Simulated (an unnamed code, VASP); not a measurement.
## C4N: VASP beside the unnamed code

Contents of INCAR:

```
  PREC = Accurate
  ENCUT = 600
  EDIFF = 1E-7
  ISMEAR = 0
  SIGMA = 0.1
  LREAL = False
  LASPH = True
  NELM = 100
  ALGO = Normal
  ISIF = 3
  LWAVE = False
  LCHARG = False
  GGA = PE
  IBRION = 2
  NSW = 90
  EDIFFG = -0.04
```

The input KPOINTS:

```
Automatic mesh
0
Gamma
  4 4 4
```

POSCAR

```
C4N
1.0
    3.9204054600      0.0000000000      0.0000000000
    0.0000000000      3.9204054600      0.0000000000
    0.0000000000      0.0000000000      3.9204054600
C N
4 1
Direct
    0.5000000000      0.0000000000      0.0000000000
    0.0000000000      0.5000000000      0.0000000000
    0.0000000000      0.0000000000      0.5000000000
    0.5000000000      0.5000000000      0.5000000000
    0.0000000000      0.0000000000      0.0000000000
```

Input for the unnamed code:

```yaml
crystal:
  lattice:
    - [3.92040546, 0.0, 0.0]
    - [0.0, 3.92040546, 0.0]
    - [0.0, 0.0, 3.92040546]
  atoms:
    - { symbol: C, position: [0.5, 0.0, 0.0] }
    - { symbol: C, position: [0.0, 0.5, 0.0] }
    - { symbol: C, position: [0.0, 0.0, 0.5] }
    - { symbol: C, position: [0.5, 0.5, 0.5] }
    - { symbol: "N", position: [0.0, 0.0, 0.0] }
basis:
  ecutwfc: 420
kpoints:
  mp_grid: { grid: [4, 4, 4] }
hamiltonian:
  xc: pbe
scf:
  occupations: { method: gaussian, width: 0.1 }
  lower_state_search: "off"
output:
  forces: true
  stress: true
  eigenvalues: true
relax:
  adjacent_minimum: "off"
  f_tol: 0.04
  max_steps: 70
  cell: { stress_tol: 0.4 }
```

Change from the starting cell: species swapped into the Co4N type (Pm-3m, No. 221).

Alike in both runs: task relaxation of cell and atoms; functional PBE; k mesh 4 × 4 × 4; occupations gaussian, width 0.1 eV; no spin polarisation.

```csv
,VASP,unnamed code
version,VASP 6.6.1,unnamed code
potentials or method,"VASP PAW PBE potentials, release 64 (C, N), cutoff 600 eV","scalar-relativistic, plane waves, PAW"
valence electrons in the cell,21,21
```

```tsv
	VASP	unnamed code	unnamed code less VASP
gap on the k mesh at the Fermi level, each at its own relaxed structure (eV)	none	none	-
relaxed volume (Å³/atom)	7.40	7.38	-0.019
relaxed length of the cell vector where the two differ most in proportion (Å)	3.332	3.329	-0.0029
```

A gap of «none» marks a metal or a gap that the smearing closes.

The k mesh is coarse, so the values compare programs but aren't converged. Noted on VASP's run: the volume moved by over 15 %.

Time and hardware:

- unnamed code: 4.5 s of wall time on 1 thread of an Intel Xeon Platinum 8488C (Sapphire Rapids), started by `dft run input.yaml --threads 1 --pin off --max-ram 2560MiB --backend cpu --events-out ev --progress --plain --runs-dir out`.

Each time is that of a single run on a shared host, so it is rough. The unnamed code's time covers its whole relaxation, of 8 steps. The unnamed code was a development build.
